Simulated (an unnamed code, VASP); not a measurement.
**Two plane-wave programs on TePb**

```
Pb Te
1.0
     0.00000    3.36587    3.25541
     3.36587    0.00000    3.25541
     3.36587    3.36587    0.00000
Pb Te
1 1
Direct
  0.00000 0.00000 0.00000
  0.50000 0.50000 0.50000
```

Change from the starting cell: epitaxial_xy strain +3.0%.

Alike in both runs: task single point; functional r2SCAN; k mesh 8 × 8 × 8; no spin polarisation.

|  | VASP | unnamed code |
| --- | --- | --- |
| version | VASP 6.6.1 | unnamed code |
| potentials or method | VASP PAW PBE potentials, release 64 (Pb_d, Te) | plane waves, PAW |
| plane-wave cutoff (eV) | 550 | 500 |
| occupations | gaussian, width 0.01 eV | fixed |
| valence electrons in the cell | 20 | 30 |

VASP gave:

* gap on the k mesh at the Fermi level (eV): 1.14
* pressure (GPa): -2.0
* traceless stress, the component that is largest in VASP (GPa): 1.98

Which values does the unnamed code return?

gap on the k mesh at the Fermi level (eV): 1.14; pressure (GPa): -1.9; traceless stress, the component that is largest in VASP (GPa): 1.97.

VASP's potentials were made for PBE, not for r2SCAN. VASP's potentials hold 20 valence electrons a cell and the unnamed code's 30, so a difference there can come from the potentials and not from the codes.

Neither program's run includes spin-orbit coupling.

How long it took:

|  | VASP | unnamed code |
| --- | --- | --- |
| wall time | not given | 5.8 s |
| run on | 1 core | 2 threads |
| processor | Intel Xeon 8259CL | AMD EPYC 7R13 (Zen 3) |
| launch command | `mpirun -np 1 vasp_std > vasp.out` | `dft run input.yaml --threads 2 --pin off --max-ram 29491MiB --backend cpu --events-out ev --progress --plain --runs-dir out` |

Each run was timed once on a shared host, so it is rough. A run may also have computed things that aren't shown. The unnamed code was a development build. These times show the scale of the cost.
